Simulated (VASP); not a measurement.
Write the native input for VASP 6.6.1 that does the following.

```
Task                   : single point
Functional             : PBE
Potentials or basis    : VASP PAW PBE potentials, release 64 (Ta_pv, Br)
Cutoff                 : 520 eV
k mesh                 : 10 × 10 × 10
Occupations            : gaussian, width 0.1 eV
Spin                   : no spin polarisation
Dipole correction      : no
Further INCAR settings : ALGO = Normal; EDIFF = 1e-07; NBANDS = 34
```

The structure of Ta4Br lies in POSCAR:

```
Ta4Br
1.0
   -2.9609593151      2.9609593151      2.9609593151
    2.9609593151     -2.9609593151      2.9609593151
    2.9609593151      2.9609593151     -2.9609593151
Ta Br
4 1
Direct
    0.0000000000      0.0000000000      0.5000000000
    0.5000000000      0.0000000000      0.0000000000
    0.5000000000      0.5000000000      0.5000000000
    0.0000000000      0.5000000000      0.0000000000
    0.0000000000      0.0000000000      0.0000000000
```

The cell was generated, and may not be a known phase.

One way to write it, as run:

INCAR

```
PREC     = Accurate       # precision mode
ENCUT    = 520            # plane-wave cutoff, eV
EDIFF    = 1E-7           # SCF threshold, eV
ISMEAR   = 0              # smearing method
SIGMA    = 0.1            # smearing width, eV
LREAL    = F              # projectors in reciprocal space
LASPH    = T              # aspherical terms in the spheres
NELM     = 100            # most SCF steps
ALGO     = Normal         # electronic algorithm
ISIF     = 2              # what is computed and relaxed
LWAVE    = F              # write WAVECAR
LCHARG   = F              # write CHGCAR
GGA      = PE             # functional
NBANDS   = 34             # bands
```

KPOINTS

```
regular mesh
0
Gamma
  10 10 10
```

Potentials or basis: VASP PAW PBE potentials, release 64 (Ta_pv, Br).

Command:

```console
$ cat potpaw_PBE.64/Ta_pv/POTCAR potpaw_PBE.64/Br/POTCAR > POTCAR
$ mpirun -np 1 vasp_std > vasp.out
```

It gave:

```json
{"Pressure": "0.1 GPa", "Band gap on the k mesh": "zero (an odd number of electrons rules out a gap without spin polarisation)"}
```

Caveat: spin-orbit coupling is left out, which moves the levels of the heavy elements.

It took 58 s on 1 thread of Intel(R) Xeon(R) 6975P-C (Granite Rapids) (shared host), peak memory 0.32 GiB.
